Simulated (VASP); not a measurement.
# SiC (F-43m) in VASP: a series of runs, part 2 of 2

VASP 6.6.1. Earlier steps stand in the parts before.

## 3. Single point, r2SCAN

This run uses another cell than the first one, of 6.49 Å³/atom.

Input file POSCAR:

```
SiC
1.0
    0.0000000000      1.8652471506      1.8652471506
    1.8652471506      0.0000000000      1.8652471506
    1.8652471506      1.8652471506      0.0000000000
Si C
1 1
Direct
    0.0000000000      0.0000000000      0.0000000000
    0.2500000000      0.2500000000      0.2500000000
```

Input file INCAR.step1:

```
SYSTEM = SiC
PREC = Accurate
ENCUT = 660
ISMEAR = 0
SIGMA = 0.02
LREAL = .False.
LASPH = .True.
NELM = 120
NBANDS = 11
GGA = PE
ALGO = Normal
EDIFF = 1E-5
LWAVE = .True.
LCHARG = .False.
GGA_COMPAT = .False.
```

Input file INCAR.step2:

```
SYSTEM = SiC
PREC = Accurate
ENCUT = 660
EDIFF = 1E-6
ISMEAR = 0
SIGMA = 0.02
LREAL = .False.
LASPH = .True.
NELM = 120
ALGO = Normal
ISIF = 2
LWAVE = .False.
LCHARG = .True.
METAGGA = R2SCAN
LMIXTAU = .True.
LELF = .True.
LVHAR = .True.
NBANDS = 11
ISTART = 1
GGA_COMPAT = .False.
```

Input file KPOINTS:

```
regular mesh
0
Gamma
  16 16 16
  0 0 0
```

Potentials or basis: VASP PAW PBE potentials, release 64 (Si, C).

Command:

```sh
$ cat potpaw_PBE.64/Si/POTCAR potpaw_PBE.64/C/POTCAR > POTCAR
$ cp INCAR.step1 INCAR
$ mpirun -np 1 vasp_std > vasp.out
$ cp INCAR.step2 INCAR
$ mpirun -np 1 vasp_std > vasp.out
```

OUTCAR:

```text
SYSTEM = SiC
   PREC = Accurate
   ENCUT = 660
   EDIFF = 1E-6
   ISMEAR = 0
   LREAL = .False.
   LASPH = .True.
   NELM = 120
   ISIF = 2
   METAGGA = R2SCAN
   ISTART = 1

 ion  position               nearest neighbor table
   1  0.000  0.000  0.000-   2 1.62   2 1.62   2 1.62   2 1.62
   2  0.250  0.250  0.250-   1 1.62   1 1.62   1 1.62   1 1.62

  LATTYP: Found a face centered cubic cell.
 ALAT       =     3.7304943012

  Lattice vectors:

 A1 = (   0.0000000000,   1.8652471506,   1.8652471506)
 A2 = (   1.8652471506,   0.0000000000,   1.8652471506)
 A3 = (   1.8652471506,   1.8652471506,   0.0000000000)

Analysis of symmetry for initial positions (statically):
=====================================================================
 Subroutine PRICEL returns:
 Original cell was already a primitive cell.

 Routine SETGRP: Setting up the symmetry group for a
 face centered cubic supercell.

 Subroutine GETGRP returns: Found 24 space group operations
 (whereof 24 operations were pure point group operations)
 out of a pool of 48 trial point group operations.

The static configuration has the point symmetry T_d .

Analysis of symmetry for dynamics (positions and initial velocities):
=====================================================================
 Subroutine PRICEL returns:
 Original cell was already a primitive cell.

 Routine SETGRP: Setting up the symmetry group for a
 face centered cubic supercell.

 Subroutine GETGRP returns: Found 24 space group operations
 (whereof 24 operations were pure point group operations)
 out of a pool of 48 trial point group operations.

The dynamic configuration has the point symmetry T_d .

 Subroutine INISYM returns: Found 24 space group operations
 (whereof 24 operations are pure point group operations),
 and found     1 'primitive' translations

----------------------------------------------------------------------------------------

                                     Primitive cell

  volume of cell :      12.9789

  direct lattice vectors                    reciprocal lattice vectors
     0.000000000  1.865247151  1.865247151    -0.268060991  0.268060991  0.268060991
     1.865247151  0.000000000  1.865247151     0.268060991 -0.268060991  0.268060991
     1.865247151  1.865247151  0.000000000     0.268060991  0.268060991 -0.268060991

  length of vectors
     2.637857818  2.637857818  2.637857818     0.464295256  0.464295256  0.464295256

  position of ions in fractional coordinates (direct lattice)
     0.000000000  0.000000000  0.000000000
     0.250000000  0.250000000  0.250000000

  ion indices of the primitive-cell ions
   primitive index   ion index
                 1           1
                 2           2

----------------------------------------------------------------------------------------

 KPOINTS: regular mesh

Automatic generation of k-mesh.
 Grid dimensions read from file:
 generate k-points for:   16   16   16

 Generating k-lattice:

  Cartesian coordinates                     Fractional coordinates (reciprocal lattice)
[... 22 lines left out ...]
  0.312500  0.000000  0.000000      8.000000
[... 16 lines left out ...]
 -0.125000  0.062500  0.000000     24.000000
 -0.062500  0.062500  0.000000     12.000000
 [... further k-points ...]
   k-points           NKPTS =    145   k-points in BZ     NKDIM =    145   number of bands    NBANDS=     11
   number of dos      NEDOS =    301   number of ions     NIONS =      2
   total plane-waves  NPLWV =  13824
   dimension x,y,z NGX =    24 NGY =   24 NGZ =   24
   dimension x,y,z NGXF=    48 NGYF=   48 NGZF=   48
   ions per type =               1   1
   NGX,Y,Z   is equivalent  to a cutoff of  15.13, 15.13, 15.13 a.u.
   NGXF,Y,Z  is equivalent  to a cutoff of  30.25, 30.25, 30.25 a.u.
 SYSTEM =  SiC
   PREC   = accura    normal or accurate (medium, high low for compatibility)
   ISTART =      1    job   : 0-new  1-cont  2-samecut
   ICHARG =      0    charge: 1-file 2-atom 10-const
   ISPIN  =      1    spin polarized calculation?
   LNONCOLLINEAR =      F non collinear calculations
   LSORBIT =      F    spin-orbit coupling
   LASPH  =      T    aspherical Exc in radial PAW
   ENCUT  =  660.0 eV  48.51 Ry    6.96 a.u.   5.53  5.53  5.53*2*pi/ulx,y,z
   NELM   =    120;   NELMIN=  2; NELMDL=  0     # of ELM steps
   EDIFF  = 0.1E-05   stopping-criterion for ELM
   LREAL  =      F    real-space projection
   EDIFFG = 0.1E-04   stopping-criterion for IOM
   NSW    =      0    number of steps for IOM
   IBRION =     -1    ionic relax: 0-MD 1-quasi-New 2-CG
   NFREE  =      0    steps in history (QN), initial steepest desc. (CG)
   ISIF   =      2    stress and relaxation
   ISYM   =      2    0-nonsym 1-usesym 2-fastsym
   POTIM  = 0.5000    time-step for ionic-motion
   TEBEG  =    0.0;   TEEND  =   0.0 temperature during run
   PSTRESS=    0.0 pullay stress
   NELECT =       8.0000    total number of electrons
   NUPDOWN=      -1.0000    fix difference up-down
   EMIN   =  10.00;   EMAX   =-10.00  energy-range for DOS
   EFERMI =   0.00;   METHOD = LEGACY
   ISMEAR =     0;   SIGMA  =   0.02  broadening in eV -4-tet -1-fermi 0-gaus
   EFERMI_NEDOS =   21; number of points for ismear=-14 and -15
   IALGO  =     38    algorithm
   IMIX   =      4    mixing-type and parameters
     AMIX     =   0.40;   BMIX     =  1.00
     AMIX_MAG =   1.60;   BMIX_MAG =  1.00
  volume/ion in A,a.u.               =       6.49        43.79
  Fermi-wavevector in a.u.,A,eV,Ry     =   1.393237  2.632837 26.410409  1.941110
  Thomas-Fermi vector in A             =   2.516903
   LORBIT       =      0    0 simple, 1 ext, 2 COOP (PROOUT), +10 PAW based schemes
   METAGGA = R2SCAN    functional components
   LHFCALC =     F    Hartree Fock is set to
   AEXX    =    0.0000 exact exchange contribution
   IVDW    =     0    specifies the selected vdW correction
   LEPSILON=     F    determine dielectric tensor
   LRPA    =     F    only Hartree local field effects (RPA)
 non-spin polarized calculation
 Gauss-broadening in eV      SIGMA  =   0.02
  energy-cutoff  :      660.00
  volume of cell :       12.98
 maximum number of plane-waves:       531
 NGX is ok and might be reduce to    24

 number of electron       8.0000000 magnetization

 Free energy of the ion-electron system (eV)
  ---------------------------------------------------
  ext. energy  EPLUGINS =         0.00000000
  ---------------------------------------------------
  free energy    TOTEN  =       -15.18231949 eV

  energy without entropy =      -15.18231949  energy(sigma->0) =      -15.18231949

 E-fermi :  14.2645     XC(G=0): -14.1748

 val. band max:       14.1034564437   @ k =  -0.0625   0.0625   0.0000
 cond. band min:      15.3726291775   @ k =   0.5000   0.5000   0.0000
 fundamental gap:      1.2691727338
 Fermi energy:        14.2645153616

 k-point     1 :       0.0000    0.0000    0.0000
  band No.  band energies     occupation
      1      -6.2567      2.00000
      2      14.0818      2.00000
      3      14.0818      2.00000
      4      14.0818      2.00000
      5      26.3483      0.00000
      6      26.3483      0.00000
      7      26.3483      0.00000
      8      27.1643      0.00000
      9      32.6925      0.00000
     10      32.6925      0.00000
     11      37.2040      0.00000
[... 309 lines left out ...]
 k-point    24 :      -0.0625    0.0625    0.0000
  band No.  band energies     occupation
      1      -5.9582      2.00000
      2      13.0726      2.00000
      3      13.5787      2.00000
      4      14.1035      2.00000
      5      26.0445      0.00000
      6      26.5645      0.00000
      7      26.9318      0.00000
      8      27.8548      0.00000
      9      30.5455      0.00000
     10      32.0521      0.00000
     11      37.2414      0.00000

 [... further k-points ...]

------------------------ aborting loop because EDIFF is reached ----------------------------------------

  FORCE on cell =-STRESS in cart. coord.  units (eV):
  Direction    XX          YY          ZZ          XY          YZ          ZX
  --------------------------------------------------------------------------------------
  -------------------------------------------------------------------------------------
  Total       20.1307476     20.1307476     20.1307476      0.0000000      0.0000000     -0.0000000
  in kB     2485.0282756   2485.0282756   2485.0282756      0.0000000      0.0000000     -0.0000000
  external PRESSURE =    2485.0282756 kB  Pullay stress =       0.0000000 kB

 VOLUME and BASIS-vectors are now :
 -----------------------------------------------------------------------------
  energy-cutoff  :      660.00
  volume of cell :       12.98
      direct lattice vectors                 reciprocal lattice vectors
     0.000000000  1.865247151  1.865247151    -0.268060991  0.268060991  0.268060991
     1.865247151  0.000000000  1.865247151     0.268060991 -0.268060991  0.268060991
     1.865247151  1.865247151  0.000000000     0.268060991  0.268060991 -0.268060991

 POSITION                                       TOTAL-FORCE (eV/Angst)
 -----------------------------------------------------------------------------------
      0.00000      0.00000      0.00000         0.000000      0.000000      0.000000
      0.93262      0.93262      0.93262        -0.000000     -0.000000     -0.000000
 -----------------------------------------------------------------------------------
    total drift:                               -0.000000     -0.000000     -0.000000

  FREE ENERGIE OF THE ION-ELECTRON SYSTEM (eV)
  ---------------------------------------------------
  free  energy   TOTEN  =       -15.1823194935 eV

  energy  without entropy=      -15.1823194935  energy(sigma->0) =      -15.18231949
```

Wall time 88 s (1 thread of Intel Xeon 8481C, shared host); peak memory 0.16 GiB.

Results:

```
Free energy            : -15.1823 eV
Pressure               : 248.5 GPa
Band gap on the k mesh : 1.27 eV (least direct gap 5.45 eV)
```

Levels at points of the mesh, in eV from the valence-band top:
```csv
k point,band 2,band 3,band 4,band 5,band 6,band 7
"(0.00, 0.00, 0.00)",-0.02,-0.02,-0.02,12.24,12.24,12.24
"(0.50, 0.00, 0.00)",-11.81,-1.12,-1.12,10.10,10.10,11.07
"(0.50, 0.50, 0.00)",-9.94,-4.18,-4.18,1.27,7.14,21.55
```

Caveat: the cell stands under pressure; the PAW data sets were made with another functional, which shifts forces and pressure a little. A k mesh can miss the band edges.
